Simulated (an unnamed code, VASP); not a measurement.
## One calculation of Na3Ti, two programs

INCAR

```
PREC = Accurate
ENCUT = 520
EDIFF = 1E-6
ISMEAR = 0
SIGMA = 0.1
LREAL = F
LASPH = T
NELM = 80
ALGO = Normal
ISIF = 2
LWAVE = F
LCHARG = F
GGA = PE
NBANDS = 24
```

The input KPOINTS:

```
Automatic mesh
0
Gamma
  4 4 4
```

POSCAR

```
Na3Ti
1.0
    4.2159504304      0.0000000000      0.0000000000
    0.0000000000      4.2159504304      0.0000000000
    0.0000000000      0.0000000000      4.2159504304
Na Ti
3 1
Direct
    0.0000000000      0.5000000000      0.5000000000
    0.5000000000      0.0000000000      0.5000000000
    0.5000000000      0.5000000000      0.0000000000
    0.0000000000      0.0000000000      0.0000000000
```

Input for the unnamed code:

```yaml
crystal:
  lattice:
    - [4.2159504304, 0.0, 0.0]
    - [0.0, 4.2159504304, 0.0]
    - [0.0, 0.0, 4.2159504304]
  atoms:
    - { symbol: Na, position: [0.0, 0.5, 0.5] }
    - { symbol: Na, position: [0.5, 0.0, 0.5] }
    - { symbol: Na, position: [0.5, 0.5, 0.0] }
    - { symbol: Ti, position: [0.0, 0.0, 0.0] }
basis:
  ecutwfc: 420
kpoints:
  mp_grid: { grid: [4, 4, 4] }
hamiltonian:
  xc: pbe
scf:
  occupations: { method: gaussian, width: 0.1 }
  lower_state_search: "off"
output:
  forces: true
  stress: true
  eigenvalues: true
```

Alike in both runs: task single point; functional PBE; k mesh 4 × 4 × 4; occupations gaussian, width 0.1 eV; no spin polarisation.

|  | VASP | unnamed code |
| --- | --- | --- |
| version | VASP 6.6.1 | unnamed code |
| potentials or method | VASP PAW PBE potentials, release 64 (Na_pv, Ti_sv) | scalar-relativistic, plane waves, PAW |
| plane-wave cutoff (eV) | 520 | 420 |
| valence electrons in the cell | 33 | 39 |

```csv
,VASP,unnamed code,unnamed code less VASP
gap on the k mesh at the Fermi level (eV),none,none,-
pressure (GPa),15.4,15.4,-0.05
```

A gap of «none» marks a metal or a gap that the smearing closes. VASP's potentials hold 33 valence electrons a cell and the unnamed code's 39, so a difference there can come from the potentials and not from the codes.

The k mesh is coarse, so the values compare programs but aren't converged.

Run times:

- unnamed code: 1.1 s of wall time on 1 thread of an Arm Neoverse V2, started by `dft run input.yaml --threads 1 --pin off --max-ram 2560MiB --backend cpu --events-out ev --progress --plain --runs-dir out`.

Each time is that of a single run on a host shared with other jobs, which can slow it. A time includes anything else that the run computed. The unnamed code was a development build. These times show the scale of the cost.
